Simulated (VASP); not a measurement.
## MnO: single point with PBE+U

The system is MnO.

```
Mn O
1.0
     0.00000    2.22100    2.22100
     2.22100    0.00000    2.22100
     2.22100    2.22100    0.00000
Mn O
1 1
Direct
  0.00000 0.00000 0.00000
  0.50000 0.50000 0.50000
```

```
Program             : VASP 6.6.1
Task                : single point
Functional          : PBE
Potentials or basis : VASP PAW PBE potentials, release 64 (Mn_pv, O)
Cutoff              : 600 eV
k mesh              : 9 × 9 × 9
Occupations         : gaussian, width 0.15 eV
Spin                : collinear spin, ferromagnetic start
Starting moments    : [4.5, 0.0] μB
Hubbard terms       : Mn d U = 2.2 eV
```

```yaml
Pressure: 6.8 GPa
Band_gap_on_the_k_mesh: zero (filled and empty bands overlap)
Net_moment: 5.00 μB per cell
Site_moments: Mn +4.57; O +0.19 μB
Valence_electrons_inside_the_program's_atomic_spheres: Mn 11.35; O 5.00
```

Levels at points of the mesh, in eV from the Fermi level:
Spin up:
| k point | band 8 | band 9 | band 10 | band 11 | band 12 | band 13 | band 14 | band 15 | band 16 | band 17 |
| --- | --- | --- | --- | --- | --- | --- | --- | --- | --- | --- |
| (0.00, 0.00, 0.00) | -3.56 | -3.56 | -3.40 | -3.40 | -3.40 | -0.32 | 14.09 | 16.14 | 16.14 | 16.14 |
Spin down:
```tsv
k point	band 3	band 4	band 5	band 6	band 7	band 8	band 9	band 10	band 11	band 12
(0.00, 0.00, 0.00)	-45.35	-19.52	-3.03	-3.03	-3.03	1.08	1.95	1.95	1.95	2.54
```

Eigenvalues of the final occupation matrices:
| site | spin | trace | eigenvalues |
| --- | --- | --- | --- |
| site 1 d | 1 | 4.75 | 0.94 0.94 0.94 0.97 0.97 |
| site 1 d | 2 | 0.23 | 0.02 0.02 0.02 0.08 0.08 |

Wall time 60 s on 1 thread of Intel(R) Xeon(R) Processor (Emerald Rapids) (shared host), peak memory 0.19 GiB.

Caveat: the cell stands under pressure; a cell with one magnetic atom can't hold antiferromagnetic order, which such compounds often take. The state reached can hang on the start; a lower one may exist.
